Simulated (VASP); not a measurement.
The system is CoO.

```
Co O
1.0
     2.63144    0.00000    0.00000
     0.00000    2.63144    0.00000
     0.00000    0.00000    2.63144
Co O
1 1
Direct
  0.00000 0.00000 0.00000
  0.50000 0.50000 0.50000
```

* Program: VASP 6.6.1
* Task: relaxation of cell and atoms
* Functional: r2SCAN
* Potentials or basis: VASP PAW PBE potentials, release 64 (Co, O)
* Cutoff: 600 eV
* k mesh: 10 × 10 × 10
* Occupations: gaussian, width 0.02 eV
* Spin: no spin polarisation
* Hubbard terms: Co d U = 3.32 eV

At the start: pressure -24.4 GPa; volume 9.11 Å³/atom.

Q: How do energy, volume and symmetry change on relaxing?

A: Over 6 steps the energy falls by 95.0 meV/atom and the volume is 8.00 Å³/atom (-12.1 %); space group Pm-3m (No. 221, to 0.05 Å).

The path:
```csv
step,energy change (eV),largest force (eV/Å),pressure (GPa),volume (Å³)
1,0.0000,0.0000,-24.39,18.22
2,-0.1067,0.0000,23.80,14.80
3,-0.1899,0.0000,-0.23,16.02
4,-0.1899,0.0000,0.45,15.98
5,-0.1899,0.0000,-0.31,16.03
6,-0.1899,0.0000,0.03,16.01
```

Final structure:
```yaml
crystal:
  lattice:
    - [2.52036, 0.00000, 0.00000]
    - [0.00000, 2.52036, 0.00000]
    - [0.00000, 0.00000, 2.52036]
  atoms:
    - { symbol: Co, position: [0.00000, 0.00000, 0.00000] }
    - { symbol: O, position: [0.50000, 0.50000, 0.50000] }
```

Caveat: the PAW data sets were made with another functional, which shifts forces and pressure a little; an odd number of electrons without spin polarisation forces a metal; a magnetic or distorted state may lie lower; the run has no spin polarisation; U without spin polarisation on a metal has little footing.

Run time: the r2SCAN+U cell relaxation behind this (2 atoms in its input) needed 2.8 min of wall time on one MPI rank of AMD EPYC 9R45 (Zen 5). Launch command: `mpirun -np 1 vasp_std > vasp.out`. The host was shared, so the time is rough.
